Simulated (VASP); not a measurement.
Set up this calculation in VASP 6.6.1, as the native input.

```
Task                   : single point
Functional             : LDA
Potentials or basis    : VASP PAW LDA potentials, release 64 (Mg, S)
Cutoff                 : 600 eV
k mesh                 : 4 × 4 × 4
Occupations            : gaussian, width 0.01 eV
Spin                   : no spin polarisation
Dipole correction      : no
Further INCAR settings : ALGO = Normal; EDIFF = 1e-06; NBANDS = 11
```

The structure of MgS lies in POSCAR:

```
MgS
1.0
    0.0000000000      2.6015177400      2.6015177400
    2.6015177400      0.0000000000      2.6015177400
    2.6015177400      2.6015177400      0.0000000000
Mg S
1 1
Direct
    0.0000000000      0.0000000000      0.0000000000
    0.5000000000      0.5000000000      0.5000000000
```

One way to write it, as run:

INCAR

```
PREC = Accurate
ENCUT = 600
EDIFF = 1E-6
ISMEAR = 0
SIGMA = 0.01
LREAL = F
LASPH = T
NELM = 120
ALGO = Normal
ISIF = 2
LWAVE = F
LCHARG = F
GGA = CA
NBANDS = 11
GGA_COMPAT = F
```

KPOINTS

```
regular mesh
0
Gamma
  4 4 4
```

Potentials or basis: VASP PAW LDA potentials, release 64 (Mg, S).

Launch:

```sh
$ cat potpaw_LDA.64/Mg/POTCAR potpaw_LDA.64/S/POTCAR > POTCAR
$ mpirun -np 1 vasp_std > vasp.out
```

It gave:

| Quantity | Value |
| --- | --- |
| Pressure | -3.4 GPa |
| Band gap on the k mesh | 2.53 eV (least direct gap 3.48 eV) |

Caveat: the k points lie up to 0.52 Å⁻¹ apart.

It took 4.7 s on 1 thread of Intel Xeon 8481C (shared host), peak memory 0.14 GiB.
